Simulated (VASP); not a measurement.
Crystal: Mo.

```xyz
1
Lattice="-1.5650 1.5650 1.5650 1.5650 -1.5650 1.5650 1.5650 1.5650 -1.5650" Properties=species:S:1:pos:R:3 pbc="T T T"
Mo    0.0000    0.0000    0.0000
```

- Program: VASP 6.6.1
- Task: relaxation of cell and atoms
- Functional: LDA
- Potentials or basis: VASP PAW LDA potentials, release 64 (Mo_sv)
- Cutoff: 500 eV
- k mesh: 18 × 18 × 18
- Occupations: gaussian, width 0.1 eV
- Spin: no spin polarisation

At the start: pressure -3.9 GPa; volume 15.33 Å³/atom.

Where does the relaxation end?

Over 4 steps the energy falls by 2.6 meV/atom and the volume is 15.12 Å³/atom (-1.4 %); space group Im-3m (No. 229, to 0.1 Å) before and after.

Step by step:
| step | energy change (eV) | largest force (eV/Å) | pressure (GPa) | volume (Å³) |
| --- | --- | --- | --- | --- |
| 1 | 0.0000 | 0.0000 | -3.93 | 15.33 |
| 2 | 0.0217 | 0.0000 | 13.23 | 14.51 |
| 3 | -0.0026 | 0.0000 | -0.07 | 15.13 |
| 4 | -0.0026 | 0.0000 | 0.01 | 15.12 |

Final structure:
```
Mo
1.0
    -1.55782    1.55782    1.55782
     1.55782   -1.55782    1.55782
     1.55782    1.55782   -1.55782
Mo
1
Direct
  0.00000 0.00000 0.00000
```

Run time: the LDA cell relaxation behind this took 48 s (wall time) on one MPI rank of Intel Xeon 8481C. Launch command: `mpirun -np 1 vasp_std > vasp.out`. The host was shared with other jobs, which can slow a run.
